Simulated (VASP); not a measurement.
# MgO (P6_3mc) in VASP: further runs, part 2 of 2

VASP 6.6.1.

## (3) Single point, r2SCAN

Input file POSCAR:

```
MgO
1.0
    3.2882172536      0.0000000000      0.0000000000
   -1.6441086268      2.8476796748      0.0000000000
    0.0000000000      0.0000000000      5.0343661375
Mg O
2 2
Direct
    0.3333333333      0.6666666667     -0.0098385294
    0.6666666667      0.3333333333      0.4901614706
    0.3333333333      0.6666666667      0.3848385294
    0.6666666667      0.3333333333      0.8848385294
```

Input file INCAR.step1:

```
  ALGO = Normal
  EDIFF = 1E-5
  ENCUT = 660
  GGA = PE
  GGA_COMPAT = F
  ISMEAR = 0
  LASPH = T
  LCHARG = F
  LREAL = F
  LWAVE = T
  NBANDS = 16
  NELM = 120
  PREC = Accurate
  SIGMA = 0.2
```

Input file INCAR.step2:

```
  ALGO = Normal
  EDIFF = 1E-6
  ENCUT = 660
  GGA_COMPAT = F
  ISIF = 2
  ISMEAR = 0
  ISTART = 1
  LASPH = T
  LCHARG = F
  LMIXTAU = T
  LREAL = F
  LWAVE = F
  METAGGA = R2SCAN
  NBANDS = 16
  NELM = 120
  PREC = Accurate
  SIGMA = 0.2
```

Input file KPOINTS:

```
k-points
0
Gamma
  6 6 4
```

Potentials or basis: VASP PAW PBE potentials, release 64 (Mg, O).

The run is started by

```sh
cat potpaw_PBE.64/Mg/POTCAR potpaw_PBE.64/O/POTCAR > POTCAR
cp INCAR.step1 INCAR
mpirun -np 1 vasp_std > vasp.out
cp INCAR.step2 INCAR
mpirun -np 1 vasp_std > vasp.out
```

OUTCAR:

```text
EDIFF = 1E-6
   ENCUT = 660
   ISIF = 2
   ISMEAR = 0
   ISTART = 1
   LASPH = T
   LREAL = F
   METAGGA = R2SCAN
   NELM = 120
   PREC = Accurate

 ion  position               nearest neighbor table
   1  0.333  0.667  0.990-   4 1.97   4 1.97   4 1.97   3 1.99   2 3.15   2 3.15   2 3.15   2 3.15
                             2 3.15   2 3.15
   2  0.667  0.333  0.490-   3 1.97   3 1.97   3 1.97   4 1.99   1 3.15   1 3.15   1 3.15   1 3.15
                             1 3.15   1 3.15
   3  0.333  0.667  0.385-   2 1.97   2 1.97   2 1.97   1 1.99
   4  0.667  0.333  0.885-   1 1.97   1 1.97   1 1.97   2 1.99

  LATTYP: Found a hexagonal cell.
 ALAT       =     3.2882172536
 C/A-ratio  =     1.5310320910

  Lattice vectors:

 A1 = (   3.2882172536,   0.0000000000,   0.0000000000)
 A2 = (  -1.6441086268,   2.8476796748,   0.0000000000)
 A3 = (   0.0000000000,   0.0000000000,   5.0343661375)

Analysis of symmetry for initial positions (statically):
=====================================================================
 Subroutine PRICEL returns:
 Original cell was already a primitive cell.

 Routine SETGRP: Setting up the symmetry group for a
 hexagonal supercell.

 Subroutine GETGRP returns: Found 12 space group operations
 (whereof  6 operations were pure point group operations)
 out of a pool of 24 trial point group operations.

The static configuration has the point symmetry C_3v.
 The point group associated with its full space group is C_6v.

Analysis of symmetry for dynamics (positions and initial velocities):
=====================================================================
 Subroutine PRICEL returns:
 Original cell was already a primitive cell.

 Routine SETGRP: Setting up the symmetry group for a
 hexagonal supercell.

 Subroutine GETGRP returns: Found 12 space group operations
[... 122 lines left out ...]
   IMIX   =      4    mixing-type and parameters
     AMIX     =   0.40;   BMIX     =  1.00
     AMIX_MAG =   1.60;   BMIX_MAG =  1.00
  volume/ion in A,a.u.               =      11.79        79.53
  Fermi-wavevector in a.u.,A,eV,Ry     =   1.141956  2.157984 17.742859  1.304063
  Thomas-Fermi vector in A             =   2.278655
   LORBIT       =      0    0 simple, 1 ext, 2 COOP (PROOUT), +10 PAW based schemes
   METAGGA = R2SCAN    functional components
   LHFCALC =     F    Hartree Fock is set to
   AEXX    =    0.0000 exact exchange contribution
   IVDW    =     0    specifies the selected vdW correction
   LEPSILON=     F    determine dielectric tensor
   LRPA    =     F    only Hartree local field effects (RPA)
 non-spin polarized calculation
 Gauss-broadening in eV      SIGMA  =   0.20
  energy-cutoff  :      660.00
  volume of cell :       47.14
 maximum number of plane-waves:      1830
 NGX is ok and might be reduce to    28

 number of electron      15.9999996 magnetization

 Free energy of the ion-electron system (eV)
  ---------------------------------------------------
  ext. energy  EPLUGINS =         0.00000000
  ---------------------------------------------------
  free energy    TOTEN  =       -31.86730387 eV

  energy without entropy =      -31.86730387  energy(sigma->0) =      -31.86730387

 E-fermi :   1.5851     XC(G=0): -10.2035

 val. band max:        0.6708162153   @ k =   0.0000   0.0000   0.0000
 cond. band min:       4.8806004362   @ k =   0.0000   0.0000   0.0000
 fundamental gap:      4.2097842210
 Fermi energy:         1.5850555612

 k-point     1 :       0.0000    0.0000    0.0000
  band No.  band energies     occupation
      1     -16.4811      2.00000
      2     -15.7201      2.00000
      3      -2.5723      2.00000
      4      -0.0185      2.00000
      5      -0.0185      2.00000
      6       0.2949      2.00000
[... 376 lines left out ...]
      3      -1.8722      2.00000
      4      -1.8722      2.00000
      5      -1.4028      2.00000
      6      -1.4028      2.00000
[... 8 lines left out ...]
     15      17.5904      0.00000
     16      17.5904      0.00000

------------------------ aborting loop because EDIFF is reached ----------------------------------------

  FORCE on cell =-STRESS in cart. coord.  units (eV):
  Direction    XX          YY          ZZ          XY          YZ          ZX
  --------------------------------------------------------------------------------------
  -------------------------------------------------------------------------------------
  Total       -0.2334780     -0.2334780     -0.2161187      0.0000000      0.0000000     -0.0000000
  in kB       -7.9352394     -7.9352394     -7.3452485      0.0000000      0.0000000     -0.0000000
  external PRESSURE =      -7.7385757 kB  Pullay stress =       0.0000000 kB

 VOLUME and BASIS-vectors are now :
 -----------------------------------------------------------------------------
  energy-cutoff  :      660.00
  volume of cell :       47.14
      direct lattice vectors                 reciprocal lattice vectors
     3.288217254  0.000000000  0.000000000     0.304116159  0.175581546  0.000000000
    -1.644108627  2.847679675  0.000000000     0.000000000  0.351163092  0.000000000
     0.000000000  0.000000000  5.034366138     0.000000000  0.000000000  0.198634738

 POSITION                                       TOTAL-FORCE (eV/Angst)
 -----------------------------------------------------------------------------------
     -0.00000      1.89845      4.98484         0.000000      0.000000      0.003355
      1.64411      0.94923      2.46765         0.000000     -0.000000      0.003355
     -0.00000      1.89845      1.93742         0.000000     -0.000000     -0.003355
      1.64411      0.94923      4.45460        -0.000000      0.000000     -0.003355
 -----------------------------------------------------------------------------------
    total drift:                               -0.000000      0.000000      0.018719

  FREE ENERGIE OF THE ION-ELECTRON SYSTEM (eV)
  ---------------------------------------------------
  free  energy   TOTEN  =       -31.8673038673 eV

  energy  without entropy=      -31.8673038673  energy(sigma->0) =      -31.86730387
```

It took 63 s on 1 thread of Intel Xeon 8259CL, shared host; peak memory 0.19 GiB.

What came out:

* Free energy: -31.8673 eV
* Pressure: -0.8 GPa
* Largest force: 0.003 eV/Å
* Band gap on the k mesh: 4.21 eV

Forces in eV/Å, atoms in the order of the input:
```
Mg   0.000  0.000  0.003
Mg   0.000  0.000  0.003
O    0.000  0.000 -0.003
O    0.000  0.000 -0.003
```

Levels at points of the mesh, in eV from the valence-band top:
```csv
k point,band 5,band 6,band 7,band 8,band 9,band 10,band 11,band 12
"(0.00, 0.00, 0.00)",-0.69,-0.38,-0.38,0.00,4.21,9.44,11.17,15.24
"(0.50, 0.00, 0.00)",-1.71,-1.23,-0.78,-0.47,8.59,8.84,10.13,11.75
"(0.00, 0.00, 0.50)",-0.54,-0.54,-0.54,-0.54,6.72,6.72,14.19,14.19
"(0.50, 0.00, 0.50)",-0.87,-0.87,-0.70,-0.70,8.15,8.15,11.81,11.81
```

Caveat: the structure was generated, so it needn't be the stable form of MgO; the PAW data sets were made with another functional, which shifts forces and pressure a little.

## (4) Single point, r2SCAN

POSCAR is that of step 3.

Input file INCAR.step1:

```
PREC     = Accurate       # precision mode
ENCUT    = 660            # plane-wave cutoff, eV
ISMEAR   = 0              # smearing method
SIGMA    = 0.001          # smearing width, eV
LREAL    = False          # projectors in reciprocal space
LASPH    = True           # aspherical terms in the spheres
NELM     = 120            # most SCF steps
NBANDS   = 16             # bands
GGA      = PE             # functional
ALGO     = Normal         # electronic algorithm
EDIFF    = 1E-5           # SCF threshold, eV
LWAVE    = True           # write WAVECAR
LCHARG   = False          # write CHGCAR
GGA_COMPAT= False
```

Input file INCAR.step2:

```
PREC     = Accurate       # precision mode
ENCUT    = 660            # plane-wave cutoff, eV
EDIFF    = 1E-6           # SCF threshold, eV
ISMEAR   = 0              # smearing method
SIGMA    = 0.001          # smearing width, eV
LREAL    = False          # projectors in reciprocal space
LASPH    = True           # aspherical terms in the spheres
NELM     = 120            # most SCF steps
ALGO     = Normal         # electronic algorithm
ISIF     = 2              # what is computed and relaxed
LWAVE    = False          # write WAVECAR
LCHARG   = True           # write CHGCAR
METAGGA  = R2SCAN         # meta-GGA
LMIXTAU  = True         
LELF     = True           # ELF
LVHAR    = True         
NBANDS   = 16             # bands
ISTART   = 1            
GGA_COMPAT= False
```

Input file KPOINTS:

```
regular mesh
0
Gamma
  6 6 4
```

Potentials or basis: VASP PAW PBE potentials, release 64 (Mg, O).

The run is started by

```sh
cat potpaw_PBE.64/Mg/POTCAR potpaw_PBE.64/O/POTCAR > POTCAR
cp INCAR.step1 INCAR
mpirun -np 1 vasp_std > vasp.out
cp INCAR.step2 INCAR
mpirun -np 1 vasp_std > vasp.out
```

OUTCAR:

```text
PREC = Accurate
   ENCUT = 660
   EDIFF = 1E-6
   ISMEAR = 0
   LREAL = False
   LASPH = True
   NELM = 120
   ISIF = 2
   METAGGA = R2SCAN
   ISTART = 1

 ion  position               nearest neighbor table
   1  0.333  0.667  0.990-   4 1.97   4 1.97   4 1.97   3 1.99   2 3.15   2 3.15   2 3.15   2 3.15
                             2 3.15   2 3.15
   2  0.667  0.333  0.490-   3 1.97   3 1.97   3 1.97   4 1.99   1 3.15   1 3.15   1 3.15   1 3.15
                             1 3.15   1 3.15
[... 600 lines left out ...]
  --------------------------------------------------------------------------------------
  -------------------------------------------------------------------------------------
  Total       -0.2334780     -0.2334780     -0.2161187      0.0000000      0.0000000      0.0000000
  in kB       -7.9352396     -7.9352396     -7.3452484      0.0000000      0.0000000      0.0000000
  external PRESSURE =      -7.7385759 kB  Pullay stress =       0.0000000 kB

 VOLUME and BASIS-vectors are now :
 -----------------------------------------------------------------------------
  energy-cutoff  :      660.00
  volume of cell :       47.14
      direct lattice vectors                 reciprocal lattice vectors
     3.288217254  0.000000000  0.000000000     0.304116159  0.175581546  0.000000000
    -1.644108627  2.847679675  0.000000000     0.000000000  0.351163092  0.000000000
     0.000000000  0.000000000  5.034366138     0.000000000  0.000000000  0.198634738

 POSITION                                       TOTAL-FORCE (eV/Angst)
 -----------------------------------------------------------------------------------
     -0.00000      1.89845      4.98484         0.000000      0.000000      0.003355
      1.64411      0.94923      2.46765        -0.000000     -0.000000      0.003355
     -0.00000      1.89845      1.93742         0.000000     -0.000000     -0.003355
      1.64411      0.94923      4.45460        -0.000000      0.000000     -0.003355
 -----------------------------------------------------------------------------------
    total drift:                               -0.000000      0.000000      0.018719

  FREE ENERGIE OF THE ION-ELECTRON SYSTEM (eV)
  ---------------------------------------------------
  free  energy   TOTEN  =       -31.8673038673 eV

  energy  without entropy=      -31.8673038673  energy(sigma->0) =      -31.86730387
```

OSZICAR.step1:

```text
N       E                     dE             d eps       ncg     rms          rms(c)
DAV:   1     0.739545295440E+02    0.73955E+02   -0.83910E+03   672   0.106E+03
DAV:   2    -0.228097188778E+02   -0.96764E+02   -0.88716E+02   896   0.215E+02
DAV:   3    -0.277882300727E+02   -0.49785E+01   -0.49654E+01   792   0.504E+01
DAV:   4    -0.278091398470E+02   -0.20910E-01   -0.20909E-01   800   0.380E+00
DAV:   5    -0.278092449195E+02   -0.10507E-03   -0.10507E-03   792   0.258E-01    0.117E+01
DAV:   6    -0.235850212577E+02    0.42242E+01   -0.12224E+01   672   0.262E+01    0.387E+00
DAV:   7    -0.235364160553E+02    0.48605E-01   -0.16670E-01   672   0.330E+00    0.221E+00
DAV:   8    -0.235310173105E+02    0.53987E-02   -0.97984E-02   696   0.346E+00    0.503E-01
DAV:   9    -0.235286320055E+02    0.23853E-02   -0.29724E-03   832   0.505E-01    0.182E-01
DAV:  10    -0.235293766923E+02   -0.74469E-03   -0.16224E-03   688   0.269E-01    0.298E-02
DAV:  11    -0.235293978663E+02   -0.21174E-04   -0.14194E-05   776   0.270E-02    0.207E-02
DAV:  12    -0.235293985988E+02   -0.73250E-06   -0.90581E-06   512   0.274E-02
   1 F= -.23529399E+02 E0= -.23529399E+02  d E =0.000000E+00
```

Run time: 68 s. Hardware: 1 thread of Intel Xeon 8259CL, shared host; peak memory 0.19 GiB.

What came out:

```
Free energy            : -31.8673 eV
Pressure               : -0.8 GPa
Largest force          : 0.003 eV/Å
Band gap on the k mesh : 4.21 eV
```

Forces on the atoms (eV/Å):
```
Mg   0.000  0.000  0.003
Mg   0.000  0.000  0.003
O    0.000  0.000 -0.003
O    0.000  0.000 -0.003
```

Caveat: the structure was generated, so it needn't be the stable form of MgO; the PAW data sets were made with another functional, which shifts forces and pressure a little.

## (5) Single point, r2SCAN

POSCAR is that of step 4.

Input file INCAR.step1:

```
SYSTEM = MgO
ALGO = Normal ; EDIFF = 1E-5
ENCUT = 660 ; GGA = PE
GGA_COMPAT = .False. ; ISMEAR = 0
LASPH = .True. ; LCHARG = .False.
LREAL = .False. ; LWAVE = .True.
NBANDS = 16 ; NELM = 120
PREC = Accurate ; SIGMA = 0.01
```

Input file INCAR.step2:

```
SYSTEM = MgO
ALGO = Normal ; EDIFF = 1E-6
ENCUT = 660 ; GGA_COMPAT = .False.
ISIF = 2 ; ISMEAR = 0
ISTART = 1 ; LASPH = .True.
LCHARG = .False. ; LMIXTAU = .True.
LREAL = .False. ; LWAVE = .False.
METAGGA = R2SCAN ; NBANDS = 16
NELM = 120 ; PREC = Accurate
SIGMA = 0.01
```

Input file KPOINTS:

```
k-points
0
Gamma
  6 6 4
  0 0 0
```

The run is started by

```sh
cat potpaw_PBE.64/Mg/POTCAR potpaw_PBE.64/O/POTCAR > POTCAR
cp INCAR.step1 INCAR
mpirun -np 1 vasp_std > vasp.out
cp INCAR.step2 INCAR
mpirun -np 1 vasp_std > vasp.out
```

Run time: 59 s. Hardware: 1 thread of Intel Xeon 8259CL, shared host; peak memory 0.19 GiB.

The run converged. Its results:

| Quantity | Value |
| --- | --- |
| Free energy | -31.8673 eV |
| Pressure | -0.8 GPa |
| Largest force | 0.003 eV/Å |
| Band gap on the k mesh | 4.21 eV |

Forces on the atoms (eV/Å):
```
Mg   0.000  0.000  0.003
Mg   0.000  0.000  0.003
O    0.000  0.000 -0.003
O    0.000  0.000 -0.003
```

Levels at points of the mesh, in eV from the valence-band top:
| k point | band 4 | band 5 | band 6 | band 7 | band 8 | band 9 | band 10 | band 11 | band 12 | band 13 |
| --- | --- | --- | --- | --- | --- | --- | --- | --- | --- | --- |
| (0.00, 0.00, 0.00) | -0.69 | -0.69 | -0.38 | -0.38 | 0.00 | 4.21 | 9.44 | 11.17 | 15.24 | 15.24 |
| (0.50, 0.00, 0.00) | -2.17 | -1.71 | -1.23 | -0.78 | -0.47 | 8.59 | 8.84 | 10.13 | 11.75 | 13.97 |
| (0.00, 0.00, 0.50) | -1.97 | -0.54 | -0.54 | -0.54 | -0.54 | 6.72 | 6.72 | 14.19 | 14.19 | 15.75 |
| (0.50, 0.00, 0.50) | -3.07 | -0.87 | -0.87 | -0.70 | -0.70 | 8.15 | 8.15 | 11.81 | 11.81 | 14.75 |

Caveat: the structure was generated, so it needn't be the stable form of MgO; the PAW data sets were made with another functional, which shifts forces and pressure a little.

## (6) Summary

```tsv
smearing	gap on the mesh (eV)	pressure (GPa)
methfessel-paxton 0.05 eV	4.21	-0.8
gaussian 0.2 eV	4.21	-0.8
gaussian 0.001 eV	4.21	-0.8
gaussian 0.01 eV	4.21	-0.8
```

Alike in all rows: task single point; level r2SCAN; potentials or basis VASP PAW PBE potentials, release 64 (Mg, O); no spin polarisation; cell as given; k mesh 6 × 6 × 4; cutoff (eV) 660.

Caveats: the structure was generated, so it needn't be the stable form of MgO; the PAW data sets were made with another functional, which shifts forces and pressure a little.

Absolute energies hang on the potentials; compare differences alone.
